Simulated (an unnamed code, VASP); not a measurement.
## One calculation of ScHBr2, two programs

File INCAR:

```
SYSTEM = ScHBr2
PREC     = Accurate       ! precision mode
ENCUT    = 600            ! plane-wave cutoff, eV
EDIFF    = 1E-7           ! SCF threshold, eV
ISMEAR   = 0              ! smearing method
SIGMA    = 0.1            ! smearing width, eV
LREAL    = .FALSE.        ! projectors in reciprocal space
LASPH    = .TRUE.         ! aspherical terms in the spheres
NELM     = 80             ! most SCF steps
ALGO     = Normal         ! electronic algorithm
ISIF     = 3              ! what is computed and relaxed
LWAVE    = .FALSE.        ! write WAVECAR
LCHARG   = .FALSE.        ! write CHGCAR
GGA      = PE             ! functional
IBRION   = 2              ! ionic algorithm
NSW      = 80             ! ionic steps
EDIFFG   = -0.025         ! ionic threshold
```

Contents of KPOINTS:

```
Automatic mesh
0
G
  4 4 2
  0 0 0
```

The input POSCAR:

```
ScHBr2
1.0
    5.2901120204      0.0112010256     -0.0456847209
    0.0112010256      5.2660744572      0.0430296405
   -0.0680920405      0.0641347034      8.0511151368
Sc H Br
2 2 4
Direct
    1.0066190024      0.9591386451      0.5217905416
   -0.0098077876      0.0079725427     -0.0031808174
    1.0158487994     -0.0512807016      0.2524318395
    1.0070847126      0.0122751608      0.7097287066
    0.5076118500      0.9634148231      0.4993066126
    0.4718462326      0.0591212036      0.0085112062
    0.0112173962      0.5378054554      0.5216274664
   -0.0104202055      0.5115528709     -0.0102155556
```

Input for the unnamed code:

```yaml
crystal:
  lattice:
    - [5.2901120204, 0.0112010256, -0.0456847209]
    - [0.0112010256, 5.2660744572, 0.0430296405]
    - [-0.0680920405, 0.0641347034, 8.0511151368]
  atoms:
    - { symbol: Sc, position: [1.0066190024, 0.9591386451, 0.5217905416] }
    - { symbol: Sc, position: [-0.0098077876, 0.0079725427, -0.0031808174] }
    - { symbol: H, position: [1.0158487994, -0.0512807016, 0.2524318395] }
    - { symbol: H, position: [1.0070847126, 0.0122751608, 0.7097287066] }
    - { symbol: Br, position: [0.50761185, 0.9634148231, 0.4993066126] }
    - { symbol: Br, position: [0.4718462326, 0.0591212036, 0.0085112062] }
    - { symbol: Br, position: [0.0112173962, 0.5378054554, 0.5216274664] }
    - { symbol: Br, position: [-0.0104202055, 0.5115528709, -0.0102155556] }
basis:
  ecutwfc: 420
kpoints:
  mp_grid: { grid: [4, 4, 2] }
hamiltonian:
  xc: pbe
scf:
  occupations: { method: gaussian, width: 0.1 }
  lower_state_search: "off"
output:
  forces: true
  stress: true
  eigenvalues: true
relax:
  adjacent_minimum: "off"
  f_tol: 0.025
  max_steps: 60
  cell: { stress_tol: 0.25 }
```

Change from the starting cell: cell x2, atoms moved at random (sigma 0.15 Å) and cell strained at random (1.5 %), then relaxed without symmetry.

Alike in both runs: task relaxation of cell and atoms; functional PBE; k mesh 4 × 4 × 2; occupations gaussian, width 0.1 eV; no spin polarisation.

|  | VASP | unnamed code |
| --- | --- | --- |
| version | VASP 6.6.1 | unnamed code |
| potentials or method | VASP PAW PBE potentials, release 64 (Sc_sv, H, Br), cutoff 600 eV | scalar-relativistic, plane waves, PAW |
| valence electrons in the cell | 52 | 52 |

```csv
,VASP,unnamed code,unnamed code less VASP
"gap on the k mesh at the Fermi level, each at its own relaxed structure (eV)",1.79,1.86,+0.065
relaxed volume (Å³/atom),27.29,27.23,-0.062
relaxed length of the cell vector where the two differ most in proportion (Å),7.838,7.820,-0.0181
```

Cost of the runs:

- unnamed code: 87 s of wall time on 1 thread of an Arm Neoverse V1, started by `dft run input.yaml --threads 1 --pin off --max-ram 2048MiB --backend cpu --events-out ev --progress --plain --runs-dir out`.

Each run was timed once on a shared host, so it is rough. The unnamed code's time covers its whole relaxation, of 6 steps. The unnamed code was a development build. These times show the scale of the cost.
